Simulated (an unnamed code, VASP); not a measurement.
## Fe: VASP beside the unnamed code

Contents of POSCAR:

```
Fe
1.0
   -2.9100000000      2.9100000000      2.9100000000
    1.4550000000     -1.4550000000      1.4550000000
    1.4550000000      1.4550000000     -1.4550000000
Fe
2
Direct
    0.0000000000      0.0000000000      0.0000000000
    0.5000000000      0.0000000000      0.0000000000
```

INCAR.step1

```
SYSTEM = Fe
  PREC = Accurate
  ENCUT = 520
  ISMEAR = -1
  SIGMA = 0.1
  LREAL = .False.
  LASPH = .True.
  NELM = 150
  ISPIN = 2
  MAGMOM = 4 4
  LMAXMIX = 4
  NBANDS = 19
  GGA = PE
  ALGO = Normal
  EDIFF = 1E-4
  LWAVE = .True.
  LCHARG = .False.
```

The input INCAR.step2:

```
SYSTEM = Fe
  PREC = Accurate
  ENCUT = 520
  EDIFF = 1E-6
  ISMEAR = -1
  SIGMA = 0.1
  LREAL = .False.
  LASPH = .True.
  NELM = 150
  ALGO = Normal
  ISIF = 2
  LWAVE = .False.
  LCHARG = .False.
  ISPIN = 2
  MAGMOM = 4 4
  LORBIT = 11
  LMAXMIX = 4
  METAGGA = R2SCAN
  LMIXTAU = .True.
  NBANDS = 19
  ISTART = 1
```

KPOINTS

```
Automatic mesh
0
Gamma
  7 14 14
  0 0 0
```

Input for the unnamed code:

```yaml
crystal:
  lattice:
    - [-2.91, 2.91, 2.91]
    - [1.455, -1.455, 1.455]
    - [1.455, 1.455, -1.455]
  atoms:
    - { symbol: Fe, position: [0.0, 0.0, 0.0], spin: 4.0 }
    - { symbol: Fe, position: [0.5, 0.0, 0.0], spin: 4.0 }
magnetization:
  spin_polarized: true
hamiltonian:
  xc: r2scan
  pseudopotentials: { kind: paw }
basis:
  ecutwfc: 500
kpoints:
  mp_grid: { grid: [7, 14, 14] }
scf:
  occupations: { method: fermi_dirac, width: 0.1 }
output:
  forces: true
  stress: true
```

Alike in both runs: task single point; functional r2SCAN; k mesh 7 × 14 × 14; occupations fermi-dirac, width 0.1 eV; collinear spin.

|  | VASP | unnamed code |
| --- | --- | --- |
| version | VASP 6.6.1 | unnamed code |
| potentials or method | VASP PAW PBE potentials, release 64 (Fe) | PAW, plane waves, scalar-relativistic |
| plane-wave cutoff (eV) | 520 | 500 |
| valence electrons in the cell | 16 | 32 |

```csv
,VASP,unnamed code,unnamed code less VASP
pressure (GPa),-6.7,-6.4,+0.31
net moment per atom (μB),2.72,2.72,+0.002
size of the moment on the site where the two differ most (μB),2.80,2.88,+0.081
```

VASP's potentials were made for PBE, not for r2SCAN. Site moments also hang on the region over which each program counts them. With one functional, cell and mesh, what is left measures potentials, basis and numerics. VASP's potentials hold 16 valence electrons a cell and the unnamed code's 32, so a difference there can come from the potentials and not from the codes. The unnamed code's warnings: stability check not made.

Run times:

|  | VASP | unnamed code |
| --- | --- | --- |
| wall time | not given | 31 s |
| run on | 1 core | 2 threads |
| processor | Intel Xeon Platinum 8259CL (Skylake/Cascade Lake) | Arm Neoverse V1 |
| launch command | `mpirun -np 1 vasp_std > vasp.out` | `dft run input.yaml --threads 2 --pin off --max-ram 5120MiB --backend cpu --events-out ev --progress --plain --runs-dir out` |

Each time is that of a single run on a host shared with other jobs, which can slow it. A time includes anything else that the run computed. The unnamed code was a development build.
